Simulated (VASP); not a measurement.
# Hf3SnS4 (Cmcm) in VASP: single point with PBE

Aim: the single point of Hf3SnS4 with PBE.

Program: VASP 6.6.1. These are calculated values, not measurements. Logs are shortened: lines on timing, memory, paths and dates and some standing lists are left out, and cuts for length are marked.

## Step 1: The cell of the first run

It takes space group Cmcm (No. 63, orthorhombic). Conventional cell: a = 5.132 Å, b = 11.931 Å, c = 13.012 Å, α = 90.00°, β = 90.00°, γ = 90.00°. Hf (site symmetry m) has 5 S at 2.46 to 2.62 Å and 1 Sn at 2.94 Å within 3.3 Å. Within 3.3 Å of Hf (site symmetry m2m) lie 4 S at 2.47 to 2.91 Å and 2 Sn at 2.78 Å. Sn (site symmetry m2m) has 4 Hf at 2.78 to 2.94 Å and 6 S at 3.44 to 3.55 Å within 3.7 Å. S (site symmetry m) has 3 Hf at 2.46 to 2.62 Å and 5 S at 3.24 to 3.62 Å and 1 Sn at 3.44 Å within 3.7 Å. Within 3.3 Å of S (site symmetry m) lie 4 Hf at 2.51 to 2.91 Å.

## Step 2: Single point, PBE

INCAR reads:

```
SYSTEM = Hf3SnS4
ALGO = Normal
EDIFF = 1E-6
ENCUT = 500
GGA = PE
GGA_COMPAT = .False.
ISIF = 2
ISMEAR = 0
LASPH = .True.
LCHARG = .False.
LREAL = .False.
LWAVE = .False.
NBANDS = 82
NELM = 120
PREC = Accurate
SIGMA = 0.15
```

KPOINTS reads:

```
k-points
0
Gamma
  3 3 1
  0 0 0
```

POSCAR reads:

```
Hf3SnS4
1.0
    2.5662408471     -5.9653886554      0.0000000000
    2.5662408471      5.9653886554      0.0000000000
    0.0000000000      0.0000000000     13.0116036740
Hf Sn S
6 2 8
Direct
    0.1547229100      0.8452770900      0.9688039389
    0.1547229100      0.8452770900      0.5311960611
    0.8047426677      0.1952573323      0.7500000000
    0.8452770900      0.1547229100      0.4688039389
    0.8452770900      0.1547229100      0.0311960611
    0.1952573323      0.8047426677      0.2500000000
    0.7843877133      0.2156122867      0.2500000000
    0.2156122867      0.7843877133      0.7500000000
    0.9609410023      0.0390589977      0.8743230604
    0.6640349292      0.3359650708      0.9328547952
    0.9609410023      0.0390589977      0.6256769396
    0.6640349292      0.3359650708      0.5671452048
    0.0390589977      0.9609410023      0.3743230604
    0.3359650708      0.6640349292      0.4328547952
    0.0390589977      0.9609410023      0.1256769396
    0.3359650708      0.6640349292      0.0671452048
```

Potentials or basis: VASP PAW PBE potentials, release 64 (Hf_pv, Sn_d, S).

Command:

```
> cat potpaw_PBE.64/Hf_pv/POTCAR potpaw_PBE.64/Sn_d/POTCAR potpaw_PBE.64/S/POTCAR > POTCAR
> mpirun -np 1 vasp_std > vasp.out
```

OUTCAR:

```text
SYSTEM = Hf3SnS4
   EDIFF = 1E-6
   ENCUT = 500
   GGA = PE
   ISIF = 2
   ISMEAR = 0
   LASPH = .True.
   LREAL = .False.
   NELM = 120
   PREC = Accurate

 ion  position               nearest neighbor table
   1  0.155  0.845  0.969-  15 2.46  16 2.51  10 2.61  10 2.61   9 2.62   8 2.94   5 3.52   5 3.52
                             6 3.69   5 3.78
   2  0.155  0.845  0.531-  13 2.46  14 2.51  12 2.61  12 2.61  11 2.62   8 2.94   4 3.52   4 3.52
                             6 3.69   4 3.78
   3  0.805  0.195  0.750-   9 2.47  11 2.47   8 2.78   8 2.78  12 2.91  10 2.91   5 3.69   4 3.69

   4  0.845  0.155  0.469-  11 2.46  12 2.51  14 2.61  14 2.61  13 2.62   7 2.94   2 3.52   2 3.52
                             3 3.69   2 3.78
   5  0.845  0.155  0.031-   9 2.46  10 2.51  16 2.61  16 2.61  15 2.62   7 2.94   1 3.52   1 3.52
                             3 3.69   1 3.78
   6  0.195  0.805  0.250-  13 2.47  15 2.47   7 2.78   7 2.78  16 2.91  14 2.91   2 3.69   1 3.69

   7  0.784  0.216  0.250-   6 2.78   6 2.78   5 2.94   4 2.94
   8  0.216  0.784  0.750-   3 2.78   3 2.78   2 2.94   1 2.94
   9  0.961  0.039  0.874-   5 2.46   3 2.47   1 2.62
  10  0.664  0.336  0.933-   5 2.51   1 2.61   1 2.61   3 2.91
  11  0.961  0.039  0.626-   4 2.46   3 2.47   2 2.62
  12  0.664  0.336  0.567-   4 2.51   2 2.61   2 2.61   3 2.91
  13  0.039  0.961  0.374-   2 2.46   6 2.47   4 2.62
  14  0.336  0.664  0.433-   2 2.51   4 2.61   4 2.61   6 2.91
  15  0.039  0.961  0.126-   1 2.46   6 2.47   5 2.62
  16  0.336  0.664  0.067-   1 2.51   5 2.61   5 2.61   6 2.91

  LATTYP: Found a base centered orthorhombic cell.
 ALAT       =     5.1324816942
 B/A-ratio  =     2.3245630519
 C/A-ratio  =     2.5351485790

  Lattice vectors:

 A1 = (   2.5662408471,  -5.9653886554,   0.0000000000)
 A2 = (   2.5662408471,   5.9653886554,   0.0000000000)
 A3 = (   0.0000000000,   0.0000000000,  13.0116036740)

Analysis of symmetry for initial positions (statically):
=====================================================================
 Subroutine PRICEL returns:
 Original cell was already a primitive cell.

 Routine SETGRP: Setting up the symmetry group for a
 base centered orthorhombic supercell.

 Subroutine GETGRP returns: Found  8 space group operations
 (whereof  4 operations were pure point group operations)
 out of a pool of  8 trial point group operations.

The static configuration has the point symmetry C_2h.
 The point group associated with its full space group is D_2h.

Analysis of symmetry for dynamics (positions and initial velocities):
=====================================================================
 Subroutine PRICEL returns:
 Original cell was already a primitive cell.

 Routine SETGRP: Setting up the symmetry group for a
 base centered orthorhombic supercell.

 Subroutine GETGRP returns: Found  8 space group operations
 (whereof  4 operations were pure point group operations)
 out of a pool of  8 trial point group operations.

The dynamic configuration has the point symmetry C_2h.
 The point group associated with its full space group is D_2h.

 Subroutine INISYM returns: Found  8 space group operations
 (whereof  4 operations are pure point group operations),
 and found     1 'primitive' translations

----------------------------------------------------------------------------------------

                                     Primitive cell

  volume of cell :     398.3795

  direct lattice vectors                    reciprocal lattice vectors
     2.566240847 -5.965388655  0.000000000     0.194837519 -0.083816836  0.000000000
     2.566240847  5.965388655  0.000000000     0.194837519  0.083816836  0.000000000
     0.000000000  0.000000000 13.011603674     0.000000000  0.000000000  0.076854477

  length of vectors
     6.493955181  6.493955181 13.011603674     0.212101204  0.212101204  0.076854477

  position of ions in fractional coordinates (direct lattice)
     0.154722910  0.845277090  0.968803939
     0.154722910  0.845277090  0.531196061
     0.804742668  0.195257332  0.750000000
     0.845277090  0.154722910  0.468803939
     0.845277090  0.154722910  0.031196061
     0.195257332  0.804742668  0.250000000
[... 8 lines left out ...]
     0.039058998  0.960941002  0.125676940
     0.335965071  0.664034929  0.067145205

  ion indices of the primitive-cell ions
   primitive index   ion index
                 1           1
                 2           2
                 3           3
                 4           4
                 5           5
                 6           6
[... 8 lines left out ...]
                15          15
                16          16

----------------------------------------------------------------------------------------

 KPOINTS: k-points

Automatic generation of k-mesh.
 Grid dimensions read from file:
 generate k-points for:    3    3    1

 Generating k-lattice:

  Cartesian coordinates                     Fractional coordinates (reciprocal lattice)
     0.064945840 -0.027938945  0.000000000     0.333333333  0.000000000  0.000000000
     0.064945840  0.027938945  0.000000000     0.000000000  0.333333333  0.000000000
     0.000000000  0.000000000  0.076854477     0.000000000  0.000000000  1.000000000

  Length of vectors
     0.070700401  0.070700401  0.076854477

  Shift w.r.t. Gamma in fractional coordinates (k-lattice)
     0.000000000  0.000000000  0.000000000

 Subroutine IBZKPT returns following result:
 ===========================================

 Found      4 irreducible k-points:

 Following reciprocal coordinates:
            Coordinates               Weight
  0.000000  0.000000  0.000000      1.000000
  0.333333 -0.000000  0.000000      4.000000
  0.333333  0.333333  0.000000      2.000000
 -0.333333  0.333333  0.000000      2.000000
   k-points           NKPTS =      4   k-points in BZ     NKDIM =      4   number of bands    NBANDS=     82
   number of dos      NEDOS =    301   number of ions     NIONS =     16
   total plane-waves  NPLWV = 221184
   dimension x,y,z NGX =    48 NGY =   48 NGZ =   96
   dimension x,y,z NGXF=    96 NGYF=   96 NGZF=  192
   ions per type =               6   2   8
   NGX,Y,Z   is equivalent  to a cutoff of  12.29, 12.29, 12.27 a.u.
   NGXF,Y,Z  is equivalent  to a cutoff of  24.58, 24.58, 24.53 a.u.
 SYSTEM =  Hf3SnS4
   PREC   = accura    normal or accurate (medium, high low for compatibility)
   ISTART =      0    job   : 0-new  1-cont  2-samecut
   ICHARG =      2    charge: 1-file 2-atom 10-const
   ISPIN  =      1    spin polarized calculation?
   LNONCOLLINEAR =      F non collinear calculations
   LSORBIT =      F    spin-orbit coupling
   LASPH  =      T    aspherical Exc in radial PAW
   ENCUT  =  500.0 eV  36.75 Ry    6.06 a.u.  11.84 11.84 23.72*2*pi/ulx,y,z
   NELM   =    120;   NELMIN=  2; NELMDL= -5     # of ELM steps
   EDIFF  = 0.1E-05   stopping-criterion for ELM
   LREAL  =      F    real-space projection
   EDIFFG = 0.1E-04   stopping-criterion for IOM
   NSW    =      0    number of steps for IOM
   IBRION =     -1    ionic relax: 0-MD 1-quasi-New 2-CG
   NFREE  =      0    steps in history (QN), initial steepest desc. (CG)
   ISIF   =      2    stress and relaxation
   ISYM   =      2    0-nonsym 1-usesym 2-fastsym
   POTIM  = 0.5000    time-step for ionic-motion
   TEBEG  =    0.0;   TEEND  =   0.0 temperature during run
   PSTRESS=    0.0 pullay stress
   NELECT =     136.0000    total number of electrons
   NUPDOWN=      -1.0000    fix difference up-down
   EMIN   =  10.00;   EMAX   =-10.00  energy-range for DOS
   EFERMI =   0.00;   METHOD = LEGACY
   ISMEAR =     0;   SIGMA  =   0.15  broadening in eV -4-tet -1-fermi 0-gaus
   EFERMI_NEDOS =   21; number of points for ismear=-14 and -15
   IALGO  =     38    algorithm
   IMIX   =      4    mixing-type and parameters
     AMIX     =   0.40;   BMIX     =  1.00
     AMIX_MAG =   1.60;   BMIX_MAG =  1.00
  volume/ion in A,a.u.               =      24.90       168.02
  Fermi-wavevector in a.u.,A,eV,Ry     =   1.144165  2.162159 17.811583  1.309114
  Thomas-Fermi vector in A             =   2.280858
   LORBIT       =      0    0 simple, 1 ext, 2 COOP (PROOUT), +10 PAW based schemes
   GGA     = PE    functional components
   LHFCALC =     F    Hartree Fock is set to
   AEXX    =    0.0000 exact exchange contribution
   IVDW    =     0    specifies the selected vdW correction
   LEPSILON=     F    determine dielectric tensor
   LRPA    =     F    only Hartree local field effects (RPA)
 non-spin polarized calculation
 Gauss-broadening in eV      SIGMA  =   0.15
  energy-cutoff  :      500.00
  volume of cell :      398.38
 maximum number of plane-waves:     10134
   NGX = 23   NGY = 23   NGZ = 47

 number of electron     136.0000011 magnetization

 Free energy of the ion-electron system (eV)
  ---------------------------------------------------
  ext. energy  EPLUGINS =         0.00000000
  ---------------------------------------------------
  free energy    TOTEN  =      -116.48663658 eV

  energy without entropy =     -116.41956379  energy(sigma->0) =     -116.45310019

 E-fermi :   4.5418     XC(G=0):  -9.4149

 val. band max:        4.5286332044   @ k =   0.3333   0.3333   0.0000
 cond. band min:       4.5581918448   @ k =   0.0000   0.0000   0.0000
 fundamental gap:      0.0295586404
 Fermi energy:         4.5417609089

 k-point     1 :       0.0000    0.0000    0.0000
  band No.  band energies     occupation
      1     -27.3698      2.00000
      2     -27.3697      2.00000
      3     -27.3617      2.00000
      4     -27.3604      2.00000
      5     -27.3207      2.00000
      6     -27.3088      2.00000
[... 72 lines left out ...]
     79       6.2859      0.00000
     80       6.4919      0.00000

 k-point     2 :       0.3333   -0.0000    0.0000
  band No.  band energies     occupation
      1     -27.3767      2.00000
      2     -27.3762      2.00000
      3     -27.3657      2.00000
      4     -27.3655      2.00000
      5     -27.3219      2.00000
      6     -27.3153      2.00000
[... 72 lines left out ...]
     79       6.3378      0.00000
     80       6.5786      0.00000

 k-point     3 :       0.3333    0.3333    0.0000
  band No.  band energies     occupation
      1     -27.3819      2.00000
      2     -27.3815      2.00000
      3     -27.3477      2.00000
      4     -27.3472      2.00000
      5     -27.3351      2.00000
      6     -27.3285      2.00000
[... 72 lines left out ...]
     79       6.5571      0.00000
     80       6.6926      0.00000

 k-point     4 :      -0.3333    0.3333    0.0000
  band No.  band energies     occupation
      1     -27.3722      2.00000
      2     -27.3721      2.00000
      3     -27.3489      2.00000
      4     -27.3461      2.00000
      5     -27.3154      2.00000
      6     -27.3117      2.00000
[... 72 lines left out ...]
     79       6.4408      0.00000
     80       6.4528      0.00000
 [bands above 80 left out]

------------------------ aborting loop because EDIFF is reached ----------------------------------------

  FORCE on cell =-STRESS in cart. coord.  units (eV):
  Direction    XX          YY          ZZ          XY          YZ          ZX
  --------------------------------------------------------------------------------------
  -------------------------------------------------------------------------------------
  Total       -1.2157583     -1.2581346     -1.2146209      0.0000000     -0.0000000      0.0000000
  in kB       -4.8894593     -5.0598859     -4.8848850      0.0000000     -0.0000000      0.0000000
  external PRESSURE =      -4.9447434 kB  Pullay stress =       0.0000000 kB

 VOLUME and BASIS-vectors are now :
 -----------------------------------------------------------------------------
  energy-cutoff  :      500.00
  volume of cell :      398.38
      direct lattice vectors                 reciprocal lattice vectors
     2.566240847 -5.965388655  0.000000000     0.194837519 -0.083816836  0.000000000
     2.566240847  5.965388655  0.000000000     0.194837519  0.083816836  0.000000000
     0.000000000  0.000000000 13.011603674     0.000000000  0.000000000  0.076854477

 POSITION                                       TOTAL-FORCE (eV/Angst)
 -----------------------------------------------------------------------------------
      2.56624      4.11942     12.60569         0.000000      0.003566     -0.003861
      2.56624      4.11942      6.91171         0.000000      0.003566      0.003861
      2.56624     -3.63582      9.75870         0.000000      0.007893     -0.000000
      2.56624     -4.11942      6.09989         0.000000     -0.003566     -0.003861
      2.56624     -4.11942      0.40591         0.000000     -0.003566      0.003861
      2.56624      3.63582      3.25290         0.000000     -0.007893     -0.000000
[... 8 lines left out ...]
      2.56624      5.49938      1.63526         0.000000     -0.042073     -0.052662
      2.56624      1.95706      0.87367         0.000000      0.027407     -0.016407
 -----------------------------------------------------------------------------------
    total drift:                                0.000000     -0.000000     -0.000000

  FREE ENERGIE OF THE ION-ELECTRON SYSTEM (eV)
  ---------------------------------------------------
  free  energy   TOTEN  =      -116.4866365776 eV

  energy  without entropy=     -116.4195637933  energy(sigma->0) =     -116.45310019
```

Run time: 2.4 min. Hardware: 1 thread of Intel Xeon 8481C, shared host; peak memory 0.56 GiB.

Results:

| Item | Value |
| --- | --- |
| Free energy | -116.4866 eV |
| Pressure | -0.5 GPa |
| Largest force | 0.067 eV/Å |
| Band gap on the k mesh | zero (bands 68 and 69 overlap by 0.41 eV) |

Forces in eV/Å, atoms in the order of the input:
```
Hf   0.000  0.004 -0.004
Hf   0.000  0.004  0.004
Hf   0.000  0.008  0.000
Hf   0.000 -0.004 -0.004
Hf   0.000 -0.004  0.004
Hf   0.000 -0.008  0.000
Sn   0.000  0.013  0.000
Sn   0.000 -0.013  0.000
S    0.000  0.042  0.053
S    0.000 -0.027  0.016
S    0.000  0.042 -0.053
S    0.000 -0.027 -0.016
S    0.000 -0.042  0.053
S    0.000  0.027  0.016
S    0.000 -0.042 -0.053
S    0.000  0.027 -0.016
```

Caveat: the k points lie up to 0.48 Å⁻¹ apart; spin-orbit coupling is left out, which moves the levels of the heavy elements.

The gap in the log of VASP goes by the Fermi energy; the results here count the filled bands.